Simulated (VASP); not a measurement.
# Rb2FeCl6F (Fm-3m) in VASP: single point with PBE

Aim: the single point of Rb2FeCl6F with PBE.

All numbers are computed with VASP 6.6.1; they aren't measurements. Logs are shortened: lines on timing, memory, paths and dates and some standing lists are left out, and cuts for length are marked.

### Step 1. The cell of the first run

Symmetry: Fm-3m, No. 225, cubic system. The conventional cell has a = 9.621 Å, b = 9.621 Å, c = 9.621 Å, α = 90.00°, β = 90.00°, γ = 90.00°. Within 2.7 Å of Fe (site symmetry m-3m) lie 6 Cl at 2.08 Å. Within 2.8 Å of Cl (site symmetry 4mm) lie 1 Fe at 2.08 Å and 1 F at 2.74 Å. Within 4.5 Å of Rb (site symmetry -43m) lie 12 Cl at 3.42 Å and 4 Fe at 4.17 Å and 4 F at 4.17 Å. Within 3.6 Å of F (site symmetry m-3m) lie 6 Cl at 2.74 Å.

### Step 2. Single point, PBE

Contents of POSCAR:

```
Rb2FeCl6F
1.0
    0.0000000000      4.8105080000      4.8105080000
    4.8105080000      0.0000000000      4.8105080000
    4.8105080000      4.8105080000      0.0000000000
Fe Cl Rb F
1 6 2 1
Direct
    0.0000000000      0.0000000000      0.0000000000
    0.7843000000      0.2157000000      0.2157000000
    0.2157000000      0.7843000000      0.2157000000
    0.2157000000      0.7843000000      0.7843000000
    0.7843000000      0.2157000000      0.7843000000
    0.2157000000      0.2157000000      0.7843000000
    0.7843000000      0.7843000000      0.2157000000
    0.2500000000      0.2500000000      0.2500000000
    0.7500000000      0.7500000000      0.7500000000
    0.5000000000      0.5000000000      0.5000000000
```

Contents of INCAR.step1:

```
SYSTEM = Rb2FeCl6F
ALGO = Normal
EDIFF = 1E-6
ENCUT = 520
GGA = PE
ISIF = 2
ISMEAR = -1
LASPH = .True.
LCHARG = .True.
LMAXMIX = 4
LREAL = .False.
LWAVE = .False.
NBANDS = 48
NELM = 80
PREC = Accurate
SIGMA = 0.0145
```

Contents of KPOINTS.step1:

```
k-points
0
Gamma
  6 6 6
  0 0 0
```

Contents of INCAR.step2:

```
SYSTEM = Rb2FeCl6F
ALGO = Normal
EDIFF = 1E-6
ENCUT = 520
GGA = PE
ICHARG = 11
ISIF = 2
ISMEAR = -5
LASPH = .True.
LCHARG = .False.
LMAXMIX = 4
LORBIT = 11
LREAL = .False.
LWAVE = .False.
NEDOS = 2001
NELM = 80
PREC = Accurate
SIGMA = 0.0145
```

Contents of KPOINTS.step2:

```
k-points
0
Gamma
  9 9 9
  0 0 0
```

Potentials or basis: VASP PAW PBE potentials, release 64 (Fe, Cl, Rb_sv, F).

The run is started by

```bash
$ cat potpaw_PBE.64/Fe/POTCAR potpaw_PBE.64/Cl/POTCAR potpaw_PBE.64/Rb_sv/POTCAR potpaw_PBE.64/F/POTCAR > POTCAR
$ cp INCAR.step1 INCAR
$ cp KPOINTS.step1 KPOINTS
$ mpirun -np 1 vasp_std > vasp.out
$ cp INCAR.step2 INCAR
$ cp KPOINTS.step2 KPOINTS
$ mpirun -np 1 vasp_std > vasp.out
```

OUTCAR:

```text
SYSTEM = Rb2FeCl6F
   EDIFF = 1E-6
   ENCUT = 520
   GGA = PE
   ICHARG = 11
   ISIF = 2
   ISMEAR = -5
   LASPH = .True.
   LORBIT = 11
   LREAL = .False.
   NELM = 80
   PREC = Accurate

 ion  position               nearest neighbor table
   1  0.000  0.000  0.000-   2 2.08   3 2.08   4 2.08   5 2.08   6 2.08   7 2.08   9 4.17   9 4.17
                             8 4.17   9 4.17   8 4.17   8 4.17   9 4.17   8 4.17
   2  0.784  0.216  0.216-   1 2.08   9 3.42   9 3.42   8 3.42   8 3.42
   3  0.216  0.784  0.216-   1 2.08   9 3.42   9 3.42   8 3.42   8 3.42
   4  0.216  0.784  0.784-   1 2.08   9 3.42   9 3.42   8 3.42   8 3.42
   5  0.784  0.216  0.784-   1 2.08   9 3.42   9 3.42   8 3.42   8 3.42
   6  0.216  0.216  0.784-   1 2.08   9 3.42   9 3.42   8 3.42   8 3.42
   7  0.784  0.784  0.216-   1 2.08   9 3.42   9 3.42   8 3.42   8 3.42
   8  0.250  0.250  0.250-   7 3.42   7 3.42   6 3.42   6 3.42   4 3.42   5 3.42   4 3.42   5 3.42
                             2 3.42   2 3.42   3 3.42   3 3.42   1 4.17   1 4.17   1 4.17   1 4.17
   9  0.750  0.750  0.750-   7 3.42   7 3.42   6 3.42   6 3.42   3 3.42   5 3.42   2 3.42   5 3.42
                             4 3.42   3 3.42   4 3.42   2 3.42   1 4.17   1 4.17   1 4.17   1 4.17
  10  0.500  0.500  0.500-

  LATTYP: Found a face centered cubic cell.
 ALAT       =     9.6210160000

  Lattice vectors:

 A1 = (   0.0000000000,   4.8105080000,   4.8105080000)
 A2 = (   4.8105080000,   0.0000000000,   4.8105080000)
 A3 = (   4.8105080000,   4.8105080000,   0.0000000000)

Analysis of symmetry for initial positions (statically):
=====================================================================
 Subroutine PRICEL returns:
 Original cell was already a primitive cell.

 Routine SETGRP: Setting up the symmetry group for a
 face centered cubic supercell.

 Subroutine GETGRP returns: Found 48 space group operations
 (whereof 48 operations were pure point group operations)
 out of a pool of 48 trial point group operations.

The static configuration has the point symmetry O_h .

Analysis of symmetry for dynamics (positions and initial velocities):
=====================================================================
 Subroutine PRICEL returns:
 Original cell was already a primitive cell.

 Routine SETGRP: Setting up the symmetry group for a
 face centered cubic supercell.

 Subroutine GETGRP returns: Found 48 space group operations
 (whereof 48 operations were pure point group operations)
 out of a pool of 48 trial point group operations.

The dynamic configuration has the point symmetry O_h .

 Subroutine INISYM returns: Found 48 space group operations
[... 140 lines left out ...]
   GGA     = PE    functional components
   LHFCALC =     F    Hartree Fock is set to
   AEXX    =    0.0000 exact exchange contribution
   IVDW    =     0    specifies the selected vdW correction
   LEPSILON=     F    determine dielectric tensor
   LRPA    =     F    only Hartree local field effects (RPA)
 non-spin polarized calculation
 Fermi weights with tetrahedron method with Bloechl corrections
  energy-cutoff  :      520.00
  volume of cell :      222.64
 maximum number of plane-waves:      6014
 NGX is ok and might be reduce to    54

 number of electron      74.9999993 magnetization

 Free energy of the ion-electron system (eV)
  ---------------------------------------------------
  ext. energy  EPLUGINS =         0.00000000
  ---------------------------------------------------
  free energy    TOTEN  =       -31.33040201 eV

  energy without entropy =      -31.33040201  energy(sigma->0) =      -31.33040201

 E-fermi :   0.6928     XC(G=0):  -8.9097

 val. band max:        0.7060636207   @ k =   0.4444   0.3333   0.1111
 cond. band min:       0.6885071876   @ k =  -0.3333   0.1111   0.0000
 fundamental gap:     -0.0175564331
 Fermi energy:         0.6927522758

 k-point     1 :       0.0000    0.0000    0.0000
  band No.  band energies     occupation
      1     -23.8016      2.00000
      2     -23.7899      2.00000
      3     -18.6780      2.00000
      4     -14.5264      2.00000
      5     -13.2264      2.00000
      6     -13.2264      2.00000
[... 1141 lines left out ...]
     44       8.8037      0.00000
     45       8.8160      0.00000

 [... further k-points ...]

------------------------ aborting loop because EDIFF is reached ----------------------------------------

  FORCE on cell =-STRESS in cart. coord.  units (eV):
  Direction    XX          YY          ZZ          XY          YZ          ZX
  --------------------------------------------------------------------------------------
  -------------------------------------------------------------------------------------
  Total       14.0991976     14.0991976     14.0991976      0.0000000      0.0000000     -0.0000000
  in kB      101.4617062    101.4617062    101.4617062      0.0000000      0.0000000     -0.0000000
  external PRESSURE =     101.4617062 kB  Pullay stress =       0.0000000 kB

 VOLUME and BASIS-vectors are now :
 -----------------------------------------------------------------------------
  energy-cutoff  :      520.00
  volume of cell :      222.64
      direct lattice vectors                 reciprocal lattice vectors
     0.000000000  4.810508000  4.810508000    -0.103939127  0.103939127  0.103939127
     4.810508000  0.000000000  4.810508000     0.103939127 -0.103939127  0.103939127
     4.810508000  4.810508000  0.000000000     0.103939127  0.103939127 -0.103939127

 POSITION                                       TOTAL-FORCE (eV/Angst)
 -----------------------------------------------------------------------------------
      0.00000      0.00000      0.00000        -0.000000     -0.000000      0.000000
      2.07525      4.81051      4.81051         3.107689     -0.000000      0.000000
      4.81051      2.07525      4.81051        -0.000000      3.107689      0.000000
      7.54576      4.81051      4.81051        -3.107689     -0.000000      0.000000
      4.81051      7.54576      4.81051        -0.000000     -3.107689      0.000000
      4.81051      4.81051      2.07525        -0.000000     -0.000000      3.107689
      4.81051      4.81051      7.54576        -0.000000     -0.000000     -3.107689
      2.40525      2.40525      2.40525        -0.000000     -0.000000      0.000000
      7.21576      7.21576      7.21576        -0.000000     -0.000000      0.000000
      4.81051      4.81051      4.81051        -0.000000     -0.000000      0.000000
 -----------------------------------------------------------------------------------
    total drift:                                0.000000      0.000000     -0.000000

  FREE ENERGIE OF THE ION-ELECTRON SYSTEM (eV)
  ---------------------------------------------------
  free  energy   TOTEN  =       -31.3304020140 eV

  energy  without entropy=      -31.3304020140  energy(sigma->0) =      -31.33040201

 total charge

# of ion       s       p       d       tot
------------------------------------------
    1        0.539   0.929   6.339   7.806
    2        1.617   3.520   0.000   5.136
    3        1.617   3.520   0.000   5.136
    4        1.617   3.520   0.000   5.136
    5        1.617   3.520   0.000   5.136
    6        1.617   3.520   0.000   5.136
    7        1.617   3.520   0.000   5.136
    8        1.938   5.352   0.021   7.311
    9        1.938   5.352   0.021   7.311
   10        1.749   4.245   0.000   5.994
--------------------------------------------------
tot         15.865  36.996   6.380  59.241
```

OSZICAR.step1:

```text
N       E                     dE             d eps       ncg     rms          rms(c)
DAV:   1     0.684545619612E+03    0.68455E+03   -0.33898E+04  1536   0.143E+03
DAV:   2     0.421848323286E+02   -0.64236E+03   -0.60843E+03  1808   0.325E+02
DAV:   3    -0.366681278862E+02   -0.78853E+02   -0.77791E+02  1904   0.129E+02
DAV:   4    -0.403679356962E+02   -0.36998E+01   -0.36842E+01  2128   0.288E+01
[... 17 lines left out ...]
DAV:  22    -0.313471227068E+02    0.12991E-04   -0.37100E-05  1896   0.232E-02    0.121E-01
DAV:  23    -0.313471107810E+02    0.11926E-04   -0.30556E-05  1864   0.189E-02    0.113E-01
DAV:  24    -0.313470855814E+02    0.25200E-04   -0.19081E-05  2080   0.333E-02    0.473E-02
DAV:  25    -0.313470790309E+02    0.65505E-05   -0.80372E-06  1752   0.206E-02    0.146E-02
DAV:  26    -0.313470782179E+02    0.81291E-06   -0.37393E-06  1304   0.951E-03
   1 F= -.31347078E+02 E0= -.31332859E+02  d E =-.284388E-01
```

Run time: 8 min. Hardware: 1 thread of AMD EPYC 9R45 (Zen 5), shared host; peak memory 0.55 GiB.

What came out:

```
Valence electrons inside the program's atomic spheres : Fe 7.81; Cl 5.14; Rb 7.31; F 5.99
```

Levels at points of the mesh, in eV from the Fermi level:
| k point | band 35 | band 36 | band 37 | band 38 | band 39 | band 40 | band 41 | band 42 |
| --- | --- | --- | --- | --- | --- | --- | --- | --- |
| (0.00, 0.00, 0.00) | -0.11 | -0.11 | -0.09 | -0.09 | -0.09 | 2.99 | 2.99 | 5.92 |

Caveat: an odd number of electrons without spin polarisation forces a metal; a magnetic or distorted state may lie lower; the run has no spin polarisation; semilocal functionals often make such compounds metallic where correlation or magnetic order opens a gap, which also shifts bond lengths. Spin polarisation is off, so any magnetic state and its effect on volume and gap are missing.
